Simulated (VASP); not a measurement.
# WS2 (P6_3/mmc) in VASP: notebook

Runs on WS2. Level: PBE+D3(BJ). Tasks: single point.

Everything below comes from runs of VASP 6.6.1. Logs are shortened: lines on timing, memory, paths and dates and some standing lists are left out, and cuts for length are marked.

## (1) The cell of the first run

It takes space group P6_3/mmc (No. 194, hexagonal). The conventional cell has a = 3.056 Å, b = 3.056 Å, c = 12.936 Å, α = 90.00°, β = 90.00°, γ = 120.00°. Within 3.2 Å of W (site symmetry -6m2) lie 6 S at 2.43 Å and 6 W at 3.06 Å. S (site symmetry 3m) has 3 W at 2.43 Å and 6 S at 3.06 Å within 3.2 Å.

## (2) Single point, PBE+D3(BJ)

File INCAR:

```
ALGO = Normal ; EDIFF = 1E-6
ENCUT = 520 ; GGA = PE
ISIF = 2 ; ISMEAR = 0
IVDW = 12 ; LASPH = True
LCHARG = False ; LREAL = False
LWAVE = False ; NBANDS = 35
NELM = 100 ; PREC = Accurate
SIGMA = 0.05
```

File KPOINTS:

```
k-points
0
Gamma
  12 12 4
```

File POSCAR:

```
WS2
1.0
    3.0555721411      0.0000000000      0.0000000000
   -1.5277860706      2.6462030973      0.0000000000
    0.0000000000      0.0000000000     12.9363096338
W S
2 4
Direct
    0.3333333333      0.6666666667      0.2500000000
    0.6666666667      0.3333333333      0.7500000000
    0.3333333333      0.6666666667      0.6202873801
    0.6666666667      0.3333333333      0.1202873801
    0.3333333333      0.6666666667      0.8797126199
    0.6666666667      0.3333333333      0.3797126199
```

Potentials or basis: VASP PAW PBE potentials, release 64 (W_sv, S).

Launch:

```sh
cat potpaw_PBE.64/W_sv/POTCAR potpaw_PBE.64/S/POTCAR > POTCAR
mpirun -np 1 vasp_std > vasp.out
```

OUTCAR:

```text
EDIFF = 1E-6
   ENCUT = 520
   GGA = PE
   ISIF = 2
   ISMEAR = 0
   IVDW = 12
   LASPH = True
   LREAL = False
   NELM = 100
   PREC = Accurate
 IVDW          = 12

 ion  position               nearest neighbor table
   1  0.333  0.667  0.250-   4 2.43   6 2.43   4 2.43   6 2.43   4 2.43   6 2.43
   2  0.667  0.333  0.750-   3 2.43   5 2.43   3 2.43   5 2.43   3 2.43   5 2.43
   3  0.333  0.667  0.620-   2 2.43   2 2.43   2 2.43
   4  0.667  0.333  0.120-   1 2.43   1 2.43   1 2.43
   5  0.333  0.667  0.880-   2 2.43   2 2.43   2 2.43
   6  0.667  0.333  0.380-   1 2.43   1 2.43   1 2.43

  LATTYP: Found a hexagonal cell.
 ALAT       =     3.0555721411
 C/A-ratio  =     4.2336783543

  Lattice vectors:

 A1 = (   3.0555721411,   0.0000000000,   0.0000000000)
 A2 = (  -1.5277860706,   2.6462030973,   0.0000000000)
 A3 = (   0.0000000000,   0.0000000000,  12.9363096338)

Analysis of symmetry for initial positions (statically):
=====================================================================
 Subroutine PRICEL returns:
 Original cell was already a primitive cell.

 Routine SETGRP: Setting up the symmetry group for a
 hexagonal supercell.

 Subroutine GETGRP returns: Found 24 space group operations
 (whereof 12 operations were pure point group operations)
 out of a pool of 24 trial point group operations.

The static configuration has the point symmetry D_3d.
 The point group associated with its full space group is D_6h.

Analysis of symmetry for dynamics (positions and initial velocities):
=====================================================================
 Subroutine PRICEL returns:
 Original cell was already a primitive cell.

 Routine SETGRP: Setting up the symmetry group for a
 hexagonal supercell.

 Subroutine GETGRP returns: Found 24 space group operations
 (whereof 12 operations were pure point group operations)
 out of a pool of 24 trial point group operations.

The dynamic configuration has the point symmetry D_3d.
 The point group associated with its full space group is D_6h.

 Subroutine INISYM returns: Found 24 space group operations
 (whereof 12 operations are pure point group operations),
 and found     1 'primitive' translations

----------------------------------------------------------------------------------------

                                     Primitive cell

  volume of cell :     104.5987

[... 97 lines left out ...]
   LREAL  =      F    real-space projection
   EDIFFG = 0.1E-04   stopping-criterion for IOM
   NSW    =      0    number of steps for IOM
   IBRION =     -1    ionic relax: 0-MD 1-quasi-New 2-CG
   NFREE  =      0    steps in history (QN), initial steepest desc. (CG)
   ISIF   =      2    stress and relaxation
   ISYM   =      2    0-nonsym 1-usesym 2-fastsym
   POTIM  = 0.5000    time-step for ionic-motion
   TEBEG  =    0.0;   TEEND  =   0.0 temperature during run
   PSTRESS=    0.0 pullay stress
   NELECT =      52.0000    total number of electrons
   NUPDOWN=      -1.0000    fix difference up-down
   EMIN   =  10.00;   EMAX   =-10.00  energy-range for DOS
   EFERMI =   0.00;   METHOD = LEGACY
   ISMEAR =     0;   SIGMA  =   0.05  broadening in eV -4-tet -1-fermi 0-gaus
   EFERMI_NEDOS =   21; number of points for ismear=-14 and -15
   IALGO  =     38    algorithm
   IMIX   =      4    mixing-type and parameters
     AMIX     =   0.40;   BMIX     =  1.00
     AMIX_MAG =   1.60;   BMIX_MAG =  1.00
  volume/ion in A,a.u.               =      17.43       117.64
  Fermi-wavevector in a.u.,A,eV,Ry     =   1.296882  2.450752 22.883690  1.681904
  Thomas-Fermi vector in A             =   2.428310
   LORBIT       =      0    0 simple, 1 ext, 2 COOP (PROOUT), +10 PAW based schemes
   GGA     = PE    functional components
   LHFCALC =     F    Hartree Fock is set to
   AEXX    =    0.0000 exact exchange contribution
   IVDW    =    12    specifies the selected vdW correction
   LEPSILON=     F    determine dielectric tensor
   LRPA    =     F    only Hartree local field effects (RPA)
 non-spin polarized calculation
 Gauss-broadening in eV      SIGMA  =   0.05
  energy-cutoff  :      520.00
  volume of cell :      104.60
 maximum number of plane-waves:      2845
 NGX is ok and might be reduce to    24

 number of electron      52.0000002 magnetization

 Free energy of the ion-electron system (eV)
  ---------------------------------------------------
  ext. energy  EPLUGINS =         0.00000000
  ---------------------------------------------------
  free energy    TOTEN  =       -46.79452267 eV

  energy without entropy =      -46.79452267  energy(sigma->0) =      -46.79452267

 E-fermi :   7.4296     XC(G=0): -11.0642

 val. band max:        7.1730236292   @ k =   0.3333   0.3333   0.0000
 cond. band min:       8.2264454884   @ k =   0.1667   0.1667   0.0000
 fundamental gap:      1.0534218593
 Fermi energy:         7.4295695891

 k-point     1 :       0.0000    0.0000    0.0000
  band No.  band energies     occupation
      1     -66.8858      2.00000
      2     -66.8858      2.00000
      3     -31.1875      2.00000
      4     -31.1875      2.00000
      5     -30.8724      2.00000
      6     -30.8724      2.00000
[... 901 lines left out ...]
     34      11.6094      0.00000
     35      13.4310      0.00000

 [... further k-points ...]

------------------------ aborting loop because EDIFF is reached ----------------------------------------

 Edisp (eV)   -2.60560

 E8    (eV) :    -1.0948

  FORCE on cell =-STRESS in cart. coord.  units (eV):
  Direction    XX          YY          ZZ          XY          YZ          ZX
  --------------------------------------------------------------------------------------
  -------------------------------------------------------------------------------------
  Total       3.72680     3.72680    -9.02219    -0.00000    -0.00000     0.00000
  in kB      57.08475    57.08475  -138.19633    -0.00000    -0.00000     0.00000
  external pressure =       -8.01 kB  Pullay stress =        0.00 kB

 VOLUME and BASIS-vectors are now :
 -----------------------------------------------------------------------------
  energy-cutoff  :      520.00
  volume of cell :      104.60
      direct lattice vectors                 reciprocal lattice vectors
     3.055572141  0.000000000  0.000000000     0.327270951  0.188949972  0.000000000
    -1.527786071  2.646203097  0.000000000     0.000000000  0.377899943  0.000000000
     0.000000000  0.000000000 12.936309634     0.000000000  0.000000000  0.077301798

 POSITION                                       TOTAL-FORCE (eV/Angst)
 -----------------------------------------------------------------------------------
     -0.00000      1.76414      3.23408         0.000000     -0.000000      0.000000
      1.52779      0.88207      9.70223        -0.000000      0.000000     -0.000000
     -0.00000      1.76414      8.02423         0.000000      0.000000      1.162988
      1.52779      0.88207      1.55607         0.000000     -0.000000      1.162988
     -0.00000      1.76414     11.38023        -0.000000      0.000000     -1.162988
      1.52779      0.88207      4.91208         0.000000     -0.000000     -1.162988
 -----------------------------------------------------------------------------------
    total drift:                               -0.000000      0.000000     -0.000000

  FREE ENERGIE OF THE ION-ELECTRON SYSTEM (eV)
  ---------------------------------------------------
  free  energy   TOTEN  =       -49.4001231380 eV

  energy  without entropy=      -49.4001231380  energy(sigma->0) =      -49.40012314
```

Run time: 3.1 min. Hardware: 1 thread of Intel Xeon 8481C, shared host; peak memory 0.34 GiB.

Results:

* Free energy: -49.4001 eV
* Pressure: -0.8 GPa
* Largest force: 1.163 eV/Å
* Band gap on the k mesh: 1.05 eV (least direct gap 1.93 eV)
* Dispersion energy per atom: -0.434 eV

Forces in eV/Å, atoms in the order of the input:
```
W    0.000  0.000  0.000
W    0.000  0.000  0.000
S    0.000  0.000  1.163
S    0.000  0.000  1.163
S    0.000  0.000 -1.163
S    0.000  0.000 -1.163
```

Stress tensor (GPa, compression positive):
```
  5.71   0.00   0.00
  0.00   5.71   0.00
  0.00   0.00 -13.82
```

Caveat: the stress differs along the axes, from -14 to 6 GPa; spin-orbit coupling is left out, which moves the levels of the heavy elements; forces of over 1 eV/Å act on the atoms, so gaps and moduli don't describe the material at rest.

## (3) Single point, PBE+D3(BJ)

File INCAR:

```
PREC = Accurate
ENCUT = 520
EDIFF = 1E-6
ISMEAR = 0
SIGMA = 0.05
LREAL = False
LASPH = True
NELM = 100
ALGO = Normal
ISIF = 2
LWAVE = False
LCHARG = True
GGA = PE
IVDW = 12
LELF = True
LVHAR = True
NBANDS = 35
```

File KPOINTS:

```
Automatic mesh
0
Gamma
  12 12 4
```

POSCAR, as its differences from that of step 2:

```diff
@@ -2,5 +2,5 @@
 1.0
-    3.0555721411      0.0000000000      0.0000000000
-   -1.5277860706      2.6462030973      0.0000000000
-    0.0000000000      0.0000000000     12.9363096338
+    3.1974200388      0.0000000000      0.0000000000
+   -1.5987100194      2.7690469802      0.0000000000
+    0.0000000000      0.0000000000     11.8139764434
 W S
```

Potentials or basis: VASP PAW PBE potentials, release 64 (W_sv, S).

Launch:

```sh
cat potpaw_PBE.64/W_sv/POTCAR potpaw_PBE.64/S/POTCAR > POTCAR
mpirun -np 1 vasp_std > vasp.out
```

Run time: 2.9 min. Hardware: 1 thread of Intel Xeon 8481C, shared host; peak memory 0.33 GiB.

The run converged. Its results:

* Free energy: -49.7289 eV
* Pressure: 0.5 GPa
* Largest force: 0.498 eV/Å
* Band gap on the k mesh: 0.73 eV (least direct gap 1.58 eV)
* Dispersion energy per atom: -0.436 eV

Forces in eV/Å, atoms in the order of the input:
```
W    0.000  0.000  0.000
W    0.000  0.000  0.000
S    0.000  0.000 -0.498
S    0.000  0.000 -0.498
S    0.000  0.000  0.498
S    0.000  0.000  0.498
```

Stress tensor (GPa, compression positive):
```
-2.18  0.00  0.00
 0.00 -2.18  0.00
 0.00  0.00  5.80
```

Levels at points of the mesh, in eV from the valence-band top:
```csv
k point,band 24,band 25,band 26,band 27,band 28,band 29
"(0.00, 0.00, 0.00)",-1.30,-1.23,0.00,1.91,1.91,1.92
"(0.50, 0.00, 0.00)",-2.23,-2.04,-1.72,1.80,1.87,2.22
"(0.00, 0.00, 0.50)",-2.73,-0.26,-0.26,1.90,1.90,1.90
"(0.50, 0.00, 0.50)",-2.37,-1.85,-1.85,1.83,1.83,2.35
```

Caveat: the stress differs along the axes, from -2 to 6 GPa; spin-orbit coupling is left out, which moves the levels of the heavy elements.

## (4) Single point, PBE+D3(BJ)

File INCAR:

```
SYSTEM = WS2
PREC = Accurate
ENCUT = 520
EDIFF = 1E-6
ISMEAR = 0
SIGMA = 0.05
LREAL = .FALSE.
LASPH = .TRUE.
NELM = 60
ALGO = Normal
ISIF = 2
LWAVE = .FALSE.
LCHARG = .FALSE.
GGA = PE
IVDW = 12
NBANDS = 35
```

File KPOINTS:

```
Automatic mesh
0
G
  12 12 4
  0 0 0
```

POSCAR, as its differences from that of step 3:

```diff
@@ -2,5 +2,5 @@
 1.0
-    3.1974200388      0.0000000000      0.0000000000
-   -1.5987100194      2.7690469802      0.0000000000
-    0.0000000000      0.0000000000     11.8139764434
+    3.1033231686      0.0000000000      0.0000000000
+   -1.5516615843      2.6875567002      0.0000000000
+    0.0000000000      0.0000000000     12.5412688469
 W S
```

Launch:

```sh
cat potpaw_PBE.64/W_sv/POTCAR potpaw_PBE.64/S/POTCAR > POTCAR
mpirun -np 1 vasp_std > vasp.out
```

Run time: 2.8 min. Hardware: 1 thread of Intel Xeon 8481C, shared host; peak memory 0.34 GiB.

The run converged. Its results:

```
Free energy                : -49.6965 eV
Pressure                   : -0.5 GPa
Largest force              : 0.595 eV/Å
Band gap on the k mesh     : 1.07 eV (least direct gap 2.17 eV)
Dispersion energy per atom : -0.435 eV
```

Forces on the atoms (eV/Å):
```
W    0.000  0.000  0.000
W    0.000  0.000  0.000
S    0.000  0.000  0.595
S    0.000  0.000  0.595
S    0.000  0.000 -0.595
S    0.000  0.000 -0.595
```

Stress tensor (GPa, compression positive):
```
 2.74  0.00  0.00
 0.00  2.74  0.00
 0.00  0.00 -7.06
```

Levels at points of the mesh, in eV from the valence-band top:
```
           k point  band 24  band 25  band 26  band 27  band 28  band 29
(0.00, 0.00, 0.00)    -1.49    -1.29     0.00     2.65     2.65     2.75
(0.50, 0.00, 0.00)    -1.40    -1.30    -1.19     2.87     2.94     2.98
(0.00, 0.00, 0.50)    -1.56    -0.34    -0.34     2.70     2.70     2.70
(0.50, 0.00, 0.50)    -1.35    -1.29    -1.29     2.96     2.96     3.12
```

Caveat: the stress differs along the axes, from -7 to 3 GPa; spin-orbit coupling is left out, which moves the levels of the heavy elements. A k mesh can miss the band edges.

## (5) Summary

```tsv
cell	gap on the mesh (eV)	pressure (GPa)	largest force (eV/Å)
a = 3.056, b = 3.056, c = 12.936 Å, angles 90.0, 90.0, 120.0°, 6 atoms	1.05	-0.8	1.16
a = 3.197, b = 3.197, c = 11.814 Å, angles 90.0, 90.0, 120.0°, 6 atoms	0.73	0.5	0.50
a = 3.103, b = 3.103, c = 12.541 Å, angles 90.0, 90.0, 120.0°, 6 atoms	1.07	-0.5	0.60
```

Alike in all rows: task single point; level PBE+D3(BJ); potentials or basis VASP PAW PBE potentials, release 64 (W_sv, S); no spin polarisation; k mesh 12 × 12 × 4; cutoff (eV) 520; smearing gaussian 0.05 eV.

Caveats: spin-orbit coupling is left out, which moves the levels of the heavy elements; the stress differs along the axes, from -14 to 6 GPa (at least some runs); forces of over 1 eV/Å act on the atoms, so gaps and moduli don't describe the material at rest (at least some runs); the stress differs along the axes, from -2 to 6 GPa (at least some runs); the stress differs along the axes, from -7 to 3 GPa (at least some runs).

Absolute energies hang on the potentials; compare differences alone.
